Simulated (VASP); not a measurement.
# AlFe (Pm-3m) in VASP: further runs

The runs below take AlFe through single point, with HSE06, PBEsol+D4.

Program: VASP 6.6.1. These are calculated values, not measurements. Logs are shortened: lines on timing, memory, paths and dates and some standing lists are left out, and cuts for length are marked.

**1. The cell of the first run**

Symmetry: Pm-3m, No. 221, cubic system. Conventional cell: a = 2.910 Å, b = 2.910 Å, c = 2.910 Å, α = 90.00°, β = 90.00°, γ = 90.00°. Fe (site symmetry m-3m) has 8 Al at 2.52 Å and 6 Fe at 2.91 Å within 3.3 Å. Al (site symmetry m-3m) has 8 Fe at 2.52 Å and 6 Al at 2.91 Å within 3.3 Å.

**2. Single point, HSE06, collinear spin, ferromagnetic start**

File POSCAR:

```
AlFe
1.0
    2.9100000000      0.0000000000      0.0000000000
    0.0000000000      2.9100000000      0.0000000000
    0.0000000000      0.0000000000      2.9100000000
Fe Al
1 1
Direct
    0.5000000000      0.5000000000      0.5000000000
    0.0000000000      0.0000000000      0.0000000000
```

File INCAR.step1:

```
PREC     = Accurate       # precision mode
ENCUT    = 510            # plane-wave cutoff, eV
EDIFF    = 1E-5           # SCF threshold, eV
ISMEAR   = -1             # smearing method
SIGMA    = 0.05           # smearing width, eV
LREAL    = False          # projectors in reciprocal space
LASPH    = True           # aspherical terms in the spheres
NELM     = 200            # most SCF steps
ALGO     = Normal         # electronic algorithm
ISIF     = 2              # what is computed and relaxed
LWAVE    = True           # write WAVECAR
LCHARG   = False          # write CHGCAR
ISPIN    = 2              # spin polarisation
MAGMOM   = 3 0            # initial moments
LORBIT   = 11             # projections on sites
LMAXMIX  = 4              # l up to which the mixer works
GGA      = PE             # functional
NBANDS   = 20             # bands
GGA_COMPAT= False
```

File INCAR.step2:

```
PREC     = Accurate       # precision mode
ENCUT    = 510            # plane-wave cutoff, eV
EDIFF    = 1E-6           # SCF threshold, eV
ISMEAR   = -1             # smearing method
SIGMA    = 0.05           # smearing width, eV
LREAL    = False          # projectors in reciprocal space
LASPH    = True           # aspherical terms in the spheres
NELM     = 200            # most SCF steps
ALGO     = Normal         # electronic algorithm
ISIF     = 2              # what is computed and relaxed
LWAVE    = False          # write WAVECAR
LCHARG   = False          # write CHGCAR
ISPIN    = 2              # spin polarisation
MAGMOM   = 3 0            # initial moments
LORBIT   = 11             # projections on sites
LMAXMIX  = 4              # l up to which the mixer works
GGA      = PE             # functional
LHFCALC  = True           # exact exchange
HFSCREEN = 0.2079         # screening, 1/A
PRECFOCK = Normal       
ISTART   = 1            
NBANDS   = 20             # bands
GGA_COMPAT= False
```

File KPOINTS:

```
regular mesh
0
Gamma
  5 5 5
```

Potentials or basis: VASP PAW PBE potentials, release 64 (Fe_sv, Al).

Command:

```
$ cat potpaw_PBE.64/Fe_sv/POTCAR potpaw_PBE.64/Al/POTCAR > POTCAR
$ cp INCAR.step1 INCAR
$ mpirun -np 1 vasp_std > vasp.out
$ cp INCAR.step2 INCAR
$ mpirun -np 1 vasp_std > vasp.out
```

OUTCAR:

```text
PREC = Accurate
   ENCUT = 510
   EDIFF = 1E-6
   ISMEAR = -1
   LREAL = False
   LASPH = True
   NELM = 200
   ISIF = 2
   ISPIN = 2
   LORBIT = 11
   GGA = PE
   LHFCALC = True
   HFSCREEN = 0.2079
   PRECFOCK = Normal
   ISTART = 1

 ion  position               nearest neighbor table
   1  0.500  0.500  0.500-   2 2.52   2 2.52   2 2.52   2 2.52   2 2.52   2 2.52   2 2.52   2 2.52

   2  0.000  0.000  0.000-   1 2.52   1 2.52   1 2.52   1 2.52   1 2.52   1 2.52   1 2.52   1 2.52

  LATTYP: Found a simple cubic cell.
 ALAT       =     2.9100000000

  Lattice vectors:

 A1 = (   2.9100000000,   0.0000000000,   0.0000000000)
 A2 = (   0.0000000000,   2.9100000000,   0.0000000000)
 A3 = (   0.0000000000,   0.0000000000,   2.9100000000)

Analysis of symmetry for initial positions (statically):
=====================================================================
 Subroutine PRICEL returns:
 Original cell was already a primitive cell.

 Routine SETGRP: Setting up the symmetry group for a
 simple cubic supercell.

 Subroutine GETGRP returns: Found 48 space group operations
 (whereof 48 operations were pure point group operations)
 out of a pool of 48 trial point group operations.

The static configuration has the point symmetry O_h .

Analysis of symmetry for dynamics (positions and initial velocities):
=====================================================================
 Subroutine PRICEL returns:
 Original cell was already a primitive cell.

 Routine SETGRP: Setting up the symmetry group for a
 simple cubic supercell.

 Subroutine GETGRP returns: Found 48 space group operations
 (whereof 48 operations were pure point group operations)
 out of a pool of 48 trial point group operations.

The dynamic configuration has the point symmetry O_h .

Analysis of structural, dynamic, and magnetic symmetry:
=====================================================================
 Subroutine PRICEL returns:
 Original cell was already a primitive cell.

 Routine SETGRP: Setting up the symmetry group for a
 simple cubic supercell.

 Subroutine GETGRP returns: Found 48 space group operations
 (whereof 48 operations were pure point group operations)
 out of a pool of 48 trial point group operations.

The overall configuration has the point symmetry O_h .

 Subroutine INISYM returns: Found 48 space group operations
 (whereof 48 operations are pure point group operations),
 and found     1 'primitive' translations

----------------------------------------------------------------------------------------

                                     Primitive cell

  volume of cell :      24.6422

  direct lattice vectors                    reciprocal lattice vectors
     2.910000000  0.000000000  0.000000000     0.343642612  0.000000000  0.000000000
     0.000000000  2.910000000  0.000000000     0.000000000  0.343642612  0.000000000
     0.000000000  0.000000000  2.910000000     0.000000000  0.000000000  0.343642612

  length of vectors
     2.910000000  2.910000000  2.910000000     0.343642612  0.343642612  0.343642612

  position of ions in fractional coordinates (direct lattice)
     0.500000000  0.500000000  0.500000000
     0.000000000  0.000000000  0.000000000

  ion indices of the primitive-cell ions
   primitive index   ion index
                 1           1
                 2           2

----------------------------------------------------------------------------------------

 KPOINTS: regular mesh

Automatic generation of k-mesh.
 Grid dimensions read from file:
 generate k-points for:    5    5    5

 Generating k-lattice:

  Cartesian coordinates                     Fractional coordinates (reciprocal lattice)
     0.068728522  0.000000000  0.000000000     0.200000000  0.000000000  0.000000000
     0.000000000  0.068728522  0.000000000     0.000000000  0.200000000  0.000000000
     0.000000000  0.000000000  0.068728522     0.000000000  0.000000000  0.200000000

  Length of vectors
     0.068728522  0.068728522  0.068728522

  Shift w.r.t. Gamma in fractional coordinates (k-lattice)
     0.000000000  0.000000000  0.000000000

 Subroutine IBZKPT returns following result:
 ===========================================

 Found     10 irreducible k-points:

 Following reciprocal coordinates:
            Coordinates               Weight
  0.000000  0.000000  0.000000      1.000000
  0.200000  0.000000  0.000000      6.000000
  0.400000  0.000000  0.000000      6.000000
  0.200000  0.200000  0.000000     12.000000
  0.400000  0.200000  0.000000     24.000000
  0.400000  0.400000  0.000000     12.000000
  0.200000  0.200000  0.200000      8.000000
  0.400000  0.200000  0.200000     24.000000
  0.400000  0.400000  0.200000     24.000000
  0.400000  0.400000  0.400000      8.000000
   k-points           NKPTS =     10   k-points in BZ     NKDIM =    125   number of bands    NBANDS=     20
   number of dos      NEDOS =    301   number of ions     NIONS =      2
   total plane-waves  NPLWV =  13824
   dimension x,y,z NGX =    24 NGY =   24 NGZ =   24
   dimension x,y,z NGXF=    48 NGYF=   48 NGZF=   48
   ions per type =               1   1
   NGX,Y,Z   is equivalent  to a cutoff of  13.71, 13.71, 13.71 a.u.
   NGXF,Y,Z  is equivalent  to a cutoff of  27.42, 27.42, 27.42 a.u.
 SYSTEM =  unknown system
   PREC   = accura    normal or accurate (medium, high low for compatibility)
   ISTART =      1    job   : 0-new  1-cont  2-samecut
   ICHARG =      0    charge: 1-file 2-atom 10-const
   ISPIN  =      2    spin polarized calculation?
   LNONCOLLINEAR =      F non collinear calculations
   LSORBIT =      F    spin-orbit coupling
   LASPH  =      T    aspherical Exc in radial PAW
   ENCUT  =  510.0 eV  37.48 Ry    6.12 a.u.   5.36  5.36  5.36*2*pi/ulx,y,z
   NELM   =    200;   NELMIN=  2; NELMDL=  0     # of ELM steps
   EDIFF  = 0.1E-05   stopping-criterion for ELM
   LREAL  =      F    real-space projection
   EDIFFG = 0.1E-04   stopping-criterion for IOM
   NSW    =      0    number of steps for IOM
   IBRION =     -1    ionic relax: 0-MD 1-quasi-New 2-CG
   NFREE  =      0    steps in history (QN), initial steepest desc. (CG)
   ISIF   =      2    stress and relaxation
   ISYM   =      3    0-nonsym 1-usesym 2-fastsym
   POTIM  = 0.5000    time-step for ionic-motion
   TEBEG  =    0.0;   TEEND  =   0.0 temperature during run
   PSTRESS=    0.0 pullay stress
   NELECT =      19.0000    total number of electrons
   NUPDOWN=      -1.0000    fix difference up-down
   EMIN   =  10.00;   EMAX   =-10.00  energy-range for DOS
   EFERMI =   0.00;   METHOD = LEGACY
   ISMEAR =    -1;   SIGMA  =   0.05  broadening in eV -4-tet -1-fermi 0-gaus
   EFERMI_NEDOS =   21; number of points for ismear=-14 and -15
   IALGO  =     38    algorithm
   IMIX   =      1    mixing-type and parameters
     AMIX     =   0.40;   BMIX     =  1.00
     AMIX_MAG =   1.60;   BMIX_MAG =  1.00
  volume/ion in A,a.u.               =      12.32        83.15
  Fermi-wavevector in a.u.,A,eV,Ry     =   1.501181  2.836821 30.661331  2.253544
  Thomas-Fermi vector in A             =   2.612585
   LORBIT       =     11    0 simple, 1 ext, 2 COOP (PROOUT), +10 PAW based schemes
   GGA     = PE    functional components
   LHFCALC =     T    Hartree Fock is set to
   PRECFOCK=normal    Normal, Fast or Accurate (Low or Medium for compatibility)
   ENCUT4O =  -1.0   cutoff for four orbital integrals eV
   NKREDX  =     1    reduce k-point grid by
   NKREDY  =     1    reduce k-point grid by
   NKREDZ  =     1    reduce k-point grid by
   AEXX    =    0.2500 exact exchange contribution
   HFSCREEN=    0.2079 screening length (either q_TF or 0.3 A-1)
   HFSCREENC=   0.2079 screening length for correlation (either q_TF or 0.3 A-1)
   ENCUTFOCK=  -1.0 apply spherical cutoff to Coloumb kernel
   IVDW    =     0    specifies the selected vdW correction
   LEPSILON=     F    determine dielectric tensor
   LRPA    =     F    only Hartree local field effects (RPA)
 spin polarized calculation
  energy-cutoff  :      510.00
  volume of cell :       24.64
 maximum number of plane-waves:       657
 NGX is ok and might be reduce to    24

 number of electron      18.9999968 magnetization       0.9628770

 Free energy of the ion-electron system (eV)
  ---------------------------------------------------
  ext. energy  EPLUGINS =         0.00000000
  ---------------------------------------------------
  free energy    TOTEN  =       -15.16626949 eV

  energy without entropy =      -15.15760687  energy(sigma->0) =      -15.16193818

 E-fermi :  10.6073     XC(G=0):  -9.9820

 val. band max:       10.5620851431   @ k =   0.4000   0.4000   0.4000
 cond. band min:      10.7221782378   @ k =   0.2000   0.2000   0.0000
 fundamental gap:      0.1600930947
 Fermi energy:        10.6072945160

 spin component 1

 k-point     1 :       0.0000    0.0000    0.0000
  band No.  band energies     occupation
      1     -82.3037      1.00000
      2     -46.7946      1.00000
      3     -46.7946      1.00000
      4     -46.7946      1.00000
      5      -1.0755      1.00000
      6       6.9273      1.00000
[... 12 lines left out ...]
     19      33.2875      0.00000
[... 190 lines left out ...]
      3     -46.8531      1.00000
      4     -46.8526      1.00000
      5       5.0451      1.00000
      6       5.7084      1.00000
[... 12 lines left out ...]
     19      36.9416      0.00000
     20      40.7151      0.00000
 Fermi energy:        10.6072945160

 spin component 2

 k-point     1 :       0.0000    0.0000    0.0000
  band No.  band energies     occupation
      1     -80.5408      1.00000
      2     -44.8969      1.00000
      3     -44.8968      1.00000
      4     -44.8968      1.00000
      5      -1.3204      1.00000
      6       8.4037      1.00000
[... 12 lines left out ...]
     19      33.2439      0.00000
[... 191 lines left out ...]
      4     -44.9552      1.00000
      5       5.7278      1.00000
      6       6.8549      1.00000
[... 12 lines left out ...]
     19      36.6440      0.00000
     20      40.6335      0.00000

------------------------ aborting loop because EDIFF is reached ----------------------------------------

  FORCE on cell =-STRESS in cart. coord.  units (eV):
  Direction    XX          YY          ZZ          XY          YZ          ZX
  --------------------------------------------------------------------------------------
  -------------------------------------------------------------------------------------
  Total       -1.9695686     -1.9695686     -1.9695686      0.0000000      0.0000000     -0.0000000
  in kB     -128.0568215   -128.0568215   -128.0568215      0.0000000      0.0000000     -0.0000000
  external PRESSURE =    -128.0568215 kB  Pullay stress =       0.0000000 kB

 VOLUME and BASIS-vectors are now :
 -----------------------------------------------------------------------------
  energy-cutoff  :      510.00
  volume of cell :       24.64
      direct lattice vectors                 reciprocal lattice vectors
     2.910000000  0.000000000  0.000000000     0.343642612  0.000000000  0.000000000
     0.000000000  2.910000000  0.000000000     0.000000000  0.343642612  0.000000000
     0.000000000  0.000000000  2.910000000     0.000000000  0.000000000  0.343642612

 POSITION                                       TOTAL-FORCE (eV/Angst)
 -----------------------------------------------------------------------------------
      1.45500      1.45500      1.45500         0.000000      0.000000      0.000000
      0.00000      0.00000      0.00000         0.000000      0.000000      0.000000
 -----------------------------------------------------------------------------------
    total drift:                               -0.000234      0.000094      0.000021

  FREE ENERGIE OF THE ION-ELECTRON SYSTEM (eV)
  ---------------------------------------------------
  free  energy   TOTEN  =       -15.1662694894 eV

  energy  without entropy=      -15.1576068661  energy(sigma->0) =      -15.16193818

 total charge

# of ion       s       p       d       tot
------------------------------------------
    1        2.148   6.009   5.686  13.844
    2        0.451   0.431   0.000   0.882
--------------------------------------------------
tot          2.599   6.441   5.686  14.725

 magnetization (x)

# of ion       s       p       d       tot
------------------------------------------
    1       -0.003   0.003   1.160   1.161
    2       -0.023  -0.057   0.000  -0.080
--------------------------------------------------
tot         -0.026  -0.054   1.160   1.081
```

Wall time 39 min (1 thread of AMD EPYC 7R13 (Zen 3), shared host); peak memory 0.23 GiB.

What came out:

```
Free energy                                           : -15.1663 eV
Pressure                                              : -12.8 GPa
Band gap on the k mesh                                : zero (filled and empty bands overlap)
Net moment                                            : 0.96 μB per cell
Site moments                                          : Fe +1.16; Al -0.08 μB
Valence electrons inside the program's atomic spheres : Fe 13.84; Al 0.88
```

Caveat: the k points lie up to 0.43 Å⁻¹ apart, too coarse for converged energies and pressures of a metal; the PAW data sets were made with another functional, which shifts forces and pressure a little.

**3. Single point, PBEsol+D4, collinear spin, ferromagnetic start**

This run uses another cell than the first one, of 11.32 Å³/atom.

File INCAR:

```
SYSTEM = AlFe
ALGO = Normal ; EDIFF = 1E-6
ENCUT = 520 ; GGA = PS
ISIF = 2 ; ISMEAR = -1
ISPIN = 2 ; IVDW = 13
LASPH = .TRUE. ; LCHARG = .FALSE.
LMAXMIX = 4 ; LORBIT = 11
LREAL = .FALSE. ; LWAVE = .FALSE.
MAGMOM = 3 0 ; NBANDS = 16
NELM = 150 ; PREC = Accurate
SIGMA = 0.05
```

File KPOINTS:

```
k-points
0
G
  9 9 9
  0 0 0
```

File POSCAR:

```
AlFe
1.0
    2.8292209098      0.0000000000      0.0000000000
    0.0000000000      2.8292209098      0.0000000000
    0.0000000000      0.0000000000      2.8292209098
Fe Al
1 1
Direct
    0.5000000000      0.5000000000      0.5000000000
    0.0000000000      0.0000000000      0.0000000000
```

Potentials or basis: VASP PAW PBE potentials, release 64 (Fe, Al).

Command:

```
$ cat potpaw_PBE.64/Fe/POTCAR potpaw_PBE.64/Al/POTCAR > POTCAR
$ mpirun -np 1 vasp_std > vasp.out
```

Run time: 9.6 s. Hardware: 1 thread of Intel Xeon 8481C, shared host; peak memory 0.16 GiB.

Results (log left out):

```yaml
Free_energy: -14.2235 eV
Pressure: 0.2 GPa
Net_moment: 0.58 μB per cell
Site_moments: Fe +0.61; Al -0.02 μB
Valence_electrons_inside_the_program's_atomic_spheres: Fe 7.53; Al 0.86
Dispersion_energy_per_atom: -0.242 eV
```

Levels at points of the mesh, in eV from the Fermi level:
Spin up:
| k point | band 2 | band 3 | band 4 | band 5 | band 6 | band 7 | band 8 | band 9 | band 10 | band 11 |
| --- | --- | --- | --- | --- | --- | --- | --- | --- | --- | --- |
| (0.00, 0.00, 0.00) | -2.61 | -2.61 | -0.24 | -0.24 | -0.24 | 6.69 | 6.69 | 6.69 | 9.64 | 9.64 |
Spin down:
| k point | band 3 | band 4 | band 5 | band 6 | band 7 | band 8 |
| --- | --- | --- | --- | --- | --- | --- |
| (0.00, 0.00, 0.00) | -2.32 | 0.46 | 0.46 | 0.46 | 6.73 | 6.73 |

Caveat: the PAW data sets were made with another functional, which shifts forces and pressure a little.

The gap in the log of VASP goes by the Fermi energy; the results here count the filled bands.